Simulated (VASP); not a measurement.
# B (Fd-3m) in VASP: single point with r2SCAN

Aim: the single point of B with r2SCAN.

Everything below comes from runs of VASP 6.6.1. Logs are shortened: lines on timing, memory, paths and dates and some standing lists are left out, and cuts for length are marked.

## (1) The cell of the first run

The structure is cubic, space group Fd-3m (No. 227). The conventional cell has a = 3.978 Å, b = 3.978 Å, c = 3.978 Å, α = 90.00°, β = 90.00°, γ = 90.00°. Within 1.9 Å of B (site symmetry -3m) lie 6 B at 1.41 Å.

This isn't the form of B at room conditions, which is rhombohedral.

## (2) Single point, r2SCAN

Contents of POSCAR:

```
B
1.0
    0.0000000000      1.9889570000      1.9889570000
    1.9889570000      0.0000000000      1.9889570000
    1.9889570000      1.9889570000      0.0000000000
B
4
Direct
    0.0000000000      0.0000000000      0.0000000000
    0.5000000000      0.0000000000      0.0000000000
    0.0000000000      0.0000000000      0.5000000000
    0.0000000000      0.5000000000      0.0000000000
```

Contents of INCAR.step1:

```
SYSTEM = B
ALGO = Normal
EDIFF = 1E-5
ENCUT = 550
GGA = PE
GGA_COMPAT = .False.
ISMEAR = -1
LASPH = .True.
LCHARG = .False.
LREAL = .False.
LWAVE = .True.
NBANDS = 14
NELM = 120
PREC = Accurate
SIGMA = 0.1
```

Contents of INCAR.step2:

```
SYSTEM = B
ALGO = Normal
EDIFF = 1E-6
ENCUT = 550
GGA_COMPAT = .False.
ISIF = 2
ISMEAR = -1
ISTART = 1
LASPH = .True.
LCHARG = .False.
LMIXTAU = .True.
LREAL = .False.
LWAVE = .False.
METAGGA = R2SCAN
NBANDS = 14
NELM = 120
PREC = Accurate
SIGMA = 0.1
```

Contents of KPOINTS:

```
k-points
0
Gamma
  14 14 14
  0 0 0
```

Potentials or basis: VASP PAW PBE potentials, release 64 (B).

Started as:

```bash
> cat potpaw_PBE.64/B/POTCAR > POTCAR
> cp INCAR.step1 INCAR
> mpirun -np 1 vasp_std > vasp.out
> cp INCAR.step2 INCAR
> mpirun -np 1 vasp_std > vasp.out
```

OUTCAR:

```text
SYSTEM = B
   EDIFF = 1E-6
   ENCUT = 550
   ISIF = 2
   ISMEAR = -1
   ISTART = 1
   LASPH = .True.
   LREAL = .False.
   METAGGA = R2SCAN
   NELM = 120
   PREC = Accurate

 ion  position               nearest neighbor table
   1  0.000  0.000  0.000-   2 1.41   3 1.41   4 1.41   3 1.41   4 1.41   2 1.41
   2  0.500  0.000  0.000-   1 1.41   3 1.41   4 1.41   1 1.41   3 1.41   4 1.41
   3  0.000  0.000  0.500-   1 1.41   1 1.41   2 1.41   4 1.41   4 1.41   2 1.41
   4  0.000  0.500  0.000-   1 1.41   3 1.41   1 1.41   2 1.41   3 1.41   2 1.41

  LATTYP: Found a face centered cubic cell.
 ALAT       =     3.9779140000

  Lattice vectors:

 A1 = (   0.0000000000,   1.9889570000,   1.9889570000)
 A2 = (   1.9889570000,   0.0000000000,   1.9889570000)
 A3 = (   1.9889570000,   1.9889570000,   0.0000000000)

Analysis of symmetry for initial positions (statically):
=====================================================================
 Subroutine PRICEL returns:
 Original cell was already a primitive cell.

 Routine SETGRP: Setting up the symmetry group for a
 face centered cubic supercell.

 Subroutine GETGRP returns: Found 48 space group operations
 (whereof 12 operations were pure point group operations)
 out of a pool of 48 trial point group operations.

The static configuration has the point symmetry D_3d.
 The point group associated with its full space group is O_h .

Analysis of symmetry for dynamics (positions and initial velocities):
=====================================================================
 Subroutine PRICEL returns:
 Original cell was already a primitive cell.

 Routine SETGRP: Setting up the symmetry group for a
 face centered cubic supercell.

 Subroutine GETGRP returns: Found 48 space group operations
 (whereof 12 operations were pure point group operations)
 out of a pool of 48 trial point group operations.

The dynamic configuration has the point symmetry D_3d.
 The point group associated with its full space group is O_h .

 Subroutine INISYM returns: Found 48 space group operations
 (whereof 12 operations are pure point group operations),
 and found     1 'primitive' translations

----------------------------------------------------------------------------------------

                                     Primitive cell

  volume of cell :      15.7364

  direct lattice vectors                    reciprocal lattice vectors
     0.000000000  1.988957000  1.988957000    -0.251388039  0.251388039  0.251388039
     1.988957000  0.000000000  1.988957000     0.251388039 -0.251388039  0.251388039
     1.988957000  1.988957000  0.000000000     0.251388039  0.251388039 -0.251388039

  length of vectors
     2.812809964  2.812809964  2.812809964     0.435416856  0.435416856  0.435416856

  position of ions in fractional coordinates (direct lattice)
     0.000000000  0.000000000  0.000000000
     0.500000000  0.000000000  0.000000000
     0.000000000  0.000000000  0.500000000
     0.000000000  0.500000000  0.000000000

  ion indices of the primitive-cell ions
   primitive index   ion index
                 1           1
                 2           2
                 3           3
                 4           4

----------------------------------------------------------------------------------------

 KPOINTS: k-points

Automatic generation of k-mesh.
 Grid dimensions read from file:
 generate k-points for:   14   14   14

 Generating k-lattice:

  Cartesian coordinates                     Fractional coordinates (reciprocal lattice)
    -0.017956289  0.017956289  0.017956289     0.071428571  0.000000000  0.000000000
     0.017956289 -0.017956289  0.017956289     0.000000000  0.071428571  0.000000000
     0.017956289  0.017956289 -0.017956289     0.000000000  0.000000000  0.071428571

  Length of vectors
     0.031101204  0.031101204  0.031101204

  Shift w.r.t. Gamma in fractional coordinates (k-lattice)
     0.000000000  0.000000000  0.000000000

 Subroutine IBZKPT returns following result:
 ===========================================

 Found    104 irreducible k-points:

 Following reciprocal coordinates:
            Coordinates               Weight
  0.000000  0.000000  0.000000      1.000000
  0.071429  0.000000  0.000000      8.000000
  0.142857  0.000000  0.000000      8.000000
  0.214286  0.000000  0.000000      8.000000
  0.285714  0.000000  0.000000      8.000000
  0.357143  0.000000  0.000000      8.000000
[... 16 lines left out ...]
  0.214286  0.142857  0.000000     24.000000
  0.285714  0.142857  0.000000     24.000000
 [... further k-points ...]
   k-points           NKPTS =    104   k-points in BZ     NKDIM =    104   number of bands    NBANDS=     14
   number of dos      NEDOS =    301   number of ions     NIONS =      4
   total plane-waves  NPLWV =  13824
   dimension x,y,z NGX =    24 NGY =   24 NGZ =   24
   dimension x,y,z NGXF=    48 NGYF=   48 NGZF=   48
   ions per type =               4
   NGX,Y,Z   is equivalent  to a cutoff of  14.18, 14.18, 14.18 a.u.
   NGXF,Y,Z  is equivalent  to a cutoff of  28.37, 28.37, 28.37 a.u.
 SYSTEM =  B
   PREC   = accura    normal or accurate (medium, high low for compatibility)
   ISTART =      1    job   : 0-new  1-cont  2-samecut
   ICHARG =      0    charge: 1-file 2-atom 10-const
   ISPIN  =      1    spin polarized calculation?
   LNONCOLLINEAR =      F non collinear calculations
   LSORBIT =      F    spin-orbit coupling
   LASPH  =      T    aspherical Exc in radial PAW
   ENCUT  =  550.0 eV  40.42 Ry    6.36 a.u.   5.38  5.38  5.38*2*pi/ulx,y,z
   NELM   =    120;   NELMIN=  2; NELMDL=  0     # of ELM steps
   EDIFF  = 0.1E-05   stopping-criterion for ELM
   LREAL  =      F    real-space projection
   EDIFFG = 0.1E-04   stopping-criterion for IOM
   NSW    =      0    number of steps for IOM
   IBRION =     -1    ionic relax: 0-MD 1-quasi-New 2-CG
   NFREE  =      0    steps in history (QN), initial steepest desc. (CG)
   ISIF   =      2    stress and relaxation
   ISYM   =      2    0-nonsym 1-usesym 2-fastsym
   POTIM  = 0.5000    time-step for ionic-motion
   TEBEG  =    0.0;   TEEND  =   0.0 temperature during run
   PSTRESS=    0.0 pullay stress
   NELECT =      12.0000    total number of electrons
   NUPDOWN=      -1.0000    fix difference up-down
   EMIN   =  10.00;   EMAX   =-10.00  energy-range for DOS
   EFERMI =   0.00;   METHOD = LEGACY
   ISMEAR =    -1;   SIGMA  =   0.10  broadening in eV -4-tet -1-fermi 0-gaus
   EFERMI_NEDOS =   21; number of points for ismear=-14 and -15
   IALGO  =     38    algorithm
   IMIX   =      4    mixing-type and parameters
     AMIX     =   0.40;   BMIX     =  1.00
     AMIX_MAG =   1.60;   BMIX_MAG =  1.00
  volume/ion in A,a.u.               =       3.93        26.55
  Fermi-wavevector in a.u.,A,eV,Ry     =   1.495661  2.826390 30.436260  2.237002
  Thomas-Fermi vector in A             =   2.607777
   LORBIT       =      0    0 simple, 1 ext, 2 COOP (PROOUT), +10 PAW based schemes
   METAGGA = R2SCAN    functional components
   LHFCALC =     F    Hartree Fock is set to
   AEXX    =    0.0000 exact exchange contribution
   IVDW    =     0    specifies the selected vdW correction
   LEPSILON=     F    determine dielectric tensor
   LRPA    =     F    only Hartree local field effects (RPA)
 non-spin polarized calculation
  energy-cutoff  :      550.00
  volume of cell :       15.74
 maximum number of plane-waves:       483
 NGX is ok and might be reduce to    24

 number of electron      12.0000000 magnetization

 Free energy of the ion-electron system (eV)
  ---------------------------------------------------
  ext. energy  EPLUGINS =         0.00000000
  ---------------------------------------------------
  free energy    TOTEN  =       -13.63630782 eV

  energy without entropy =      -13.62624076  energy(sigma->0) =      -13.63127429

 E-fermi :  12.7750     XC(G=0): -15.3291

 val. band max:       12.7669613404   @ k =  -0.2857   0.3571   0.0714
 cond. band min:      13.1485740658   @ k =   0.5000   0.1429   0.0714
 fundamental gap:      0.3816127254
 Fermi energy:        12.7750177569

 k-point     1 :       0.0000    0.0000    0.0000
  band No.  band energies     occupation
      1     -10.0825      2.00000
      2      -2.2501      2.00000
      3       6.7570      2.00000
      4       6.7570      2.00000
      5       6.7570      2.00000
      6      15.2316      0.00000
      7      15.2316      0.00000
      8      21.6044      0.00000
      9      21.6044      0.00000
     10      21.6044      0.00000
     11      21.7932      0.00000
     12      30.3817      0.00000
     13      30.3817      0.00000
     14      30.3817      0.00000

 k-point     2 :       0.0714    0.0000    0.0000
  band No.  band energies     occupation
      1      -9.9835      2.00000
      2      -2.2579      2.00000
      3       6.2727      2.00000
      4       6.8169      2.00000
      5       6.8169      2.00000
      6      14.9905      0.00000
      7      14.9905      0.00000
      8      21.6594      0.00000
      9      21.6820      0.00000
     10      21.6820      0.00000
     11      22.4264      0.00000
     12      29.5146      0.00000
     13      30.8269      0.00000
     14      30.8269      0.00000
[... 343 lines left out ...]
      1      -9.1974      2.00000
      2      -2.3353      2.00000
      3       4.6713      2.00000
      4       6.1638      2.00000
      5       6.7693      2.00000
      6      11.2342      2.00000
      7      16.1168      0.00000
      8      21.8763      0.00000
      9      22.6978      0.00000
     10      22.7909      0.00000
     11      25.4920      0.00000
     12      29.5653      0.00000
     13      31.6264      0.00000
     14      32.9934      0.00000

 k-point    24 :       0.2857    0.1429    0.0000
  band No.  band energies     occupation
      1      -8.6490      2.00000
      2      -2.4759      2.00000
      3       3.1621      2.00000
      4       6.1824      2.00000
      5       7.4000      2.00000
      6      10.2916      2.00000
      7      15.7816      0.00000
      8      21.3337      0.00000
      9      22.9858      0.00000
     10      23.1505      0.00000
     11      27.8300      0.00000
     12      28.9152      0.00000
     13      33.1376      0.00000
     14      35.5890      0.00000

 [... further k-points ...]

------------------------ aborting loop because EDIFF is reached ----------------------------------------

  FORCE on cell =-STRESS in cart. coord.  units (eV):
  Direction    XX          YY          ZZ          XY          YZ          ZX
  --------------------------------------------------------------------------------------
  -------------------------------------------------------------------------------------
  Total       43.6987993     43.6987993     43.6987993     -0.0000000      0.0000000      0.0000000
  in kB     4449.1178382   4449.1178382   4449.1178382     -0.0000000      0.0000000      0.0000000
  external PRESSURE =    4449.1178382 kB  Pullay stress =       0.0000000 kB

 VOLUME and BASIS-vectors are now :
 -----------------------------------------------------------------------------
  energy-cutoff  :      550.00
  volume of cell :       15.74
      direct lattice vectors                 reciprocal lattice vectors
     0.000000000  1.988957000  1.988957000    -0.251388039  0.251388039  0.251388039
     1.988957000  0.000000000  1.988957000     0.251388039 -0.251388039  0.251388039
     1.988957000  1.988957000  0.000000000     0.251388039  0.251388039 -0.251388039

 POSITION                                       TOTAL-FORCE (eV/Angst)
 -----------------------------------------------------------------------------------
      0.00000      0.00000      0.00000        -0.000000     -0.000000      0.000000
      0.00000      0.99448      0.99448         0.000000     -0.000000      0.000000
      0.99448      0.99448      0.00000         0.000000      0.000000      0.000000
      0.99448      0.00000      0.99448        -0.000000     -0.000000     -0.000000
 -----------------------------------------------------------------------------------
    total drift:                               -0.000000     -0.000000      0.000000

  FREE ENERGIE OF THE ION-ELECTRON SYSTEM (eV)
  ---------------------------------------------------
  free  energy   TOTEN  =       -13.6363078236 eV

  energy  without entropy=      -13.6262407622  energy(sigma->0) =      -13.63127429
```

Run time: 55 s. Hardware: 1 thread of Intel Xeon 8481C, shared host; peak memory 0.14 GiB.

What came out:

```yaml
Free_energy: -13.6363 eV
Pressure: 444.9 GPa
Band_gap_on_the_k_mesh: zero (bands 6 and 7 overlap by 4.17 eV)
```

Levels at points of the mesh, in eV from the Fermi level:
```csv
k point,band 2,band 3,band 4,band 5,band 6,band 7,band 8,band 9,band 10,band 11
"(0.00, 0.00, 0.00)",-15.03,-6.02,-6.02,-6.02,2.46,2.46,8.83,8.83,8.83,9.02
"(0.50, 0.00, 0.00)",-17.77,-12.22,-4.22,-4.22,-1.72,-1.72,8.10,10.34,10.34,12.58
"(0.50, 0.50, 0.00)",-17.23,-9.58,-9.58,-8.00,-8.00,10.29,10.29,11.67,11.67,16.05
```

Caveat: the cell stands under pressure; the PAW data sets were made with another functional, which shifts forces and pressure a little.

The gap in the log of VASP goes by the Fermi energy; the results here count the filled bands.